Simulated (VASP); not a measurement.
## C: single point with PBE

Crystal: C.

```
C
1.0
     2.43733    0.00000    0.00000
    -1.21866    2.11079    0.00000
     0.00000    0.00000   31.57053
C
12
Direct
  0.66667 0.33333 0.98058
  0.66667 0.33333 0.48326
  0.66667 0.33333 0.74807
  0.66667 0.33333 0.25075
  0.00000 0.00000 0.61567
  0.33333 0.66667 0.24807
  0.00000 0.00000 0.11567
  0.66667 0.33333 0.61567
  0.33333 0.66667 0.75075
  0.33333 0.66667 0.11567
  0.33333 0.66667 0.48058
  0.33333 0.66667 0.98326
```

This cell differs from its parent crystal: atoms shifted along a free coordinate.

| Property | Result |
| --- | --- |
| Program | VASP 6.6.1 |
| Task | single point |
| Functional | PBE |
| Potentials or basis | VASP PAW PBE potentials, release 64 (C) |
| Cutoff | 600 eV |
| k mesh | 18 × 18 × 2 |
| Occupations | gaussian, width 0.15 eV |
| Spin | no spin polarisation |

```yaml
Pressure: 6.4 GPa
Largest_force: 1.410 eV/Å
Band_gap_on_the_k_mesh: zero (filled and empty bands touch)
```

Forces on the atoms (eV/Å):
```
C    0.000  0.000  1.408
C    0.000  0.000 -1.410
C    0.000  0.000  1.410
C    0.000  0.000 -1.408
C    0.000  0.000  0.000
C    0.000  0.000  1.410
C    0.000  0.000  0.000
C    0.000  0.000  0.000
C    0.000  0.000 -1.408
C    0.000  0.000  0.000
C    0.000  0.000  1.408
C    0.000  0.000 -1.410
```

Stress tensor (GPa, compression positive):
```
 9.93  0.00  0.00
 0.00  9.93  0.00
 0.00  0.00 -0.67
```

Levels at points of the mesh, in eV from the Fermi level:
```csv
k point,band 21,band 22,band 23,band 24,band 25,band 26,band 27,band 28
"(0.00, 0.00, 0.00)",-2.95,-2.95,-2.95,-2.95,2.80,3.01,3.27,4.00
"(0.50, 0.00, 0.00)",-2.41,-2.41,-2.36,-2.36,1.62,1.62,1.65,1.65
"(0.00, 0.00, 0.50)",-2.95,-2.95,-2.95,-2.95,2.88,2.88,3.55,3.55
"(0.50, 0.00, 0.50)",-2.41,-2.41,-2.36,-2.36,1.62,1.62,1.65,1.65
```

Wall time 13 min on 1 thread of Oxide Virtual Turin-like Processor (shared host), peak memory 0.49 GiB.

Caveat: the cell differs from its parent crystal (atoms shifted along a free coordinate); the stress differs along the axes, from -1 to 10 GPa; this functional lacks dispersion, which binds layers or chains, so the pressure and a relaxed spacing across them are unreliable; forces of over 1 eV/Å act on the atoms, so gaps and moduli don't describe the material at rest.
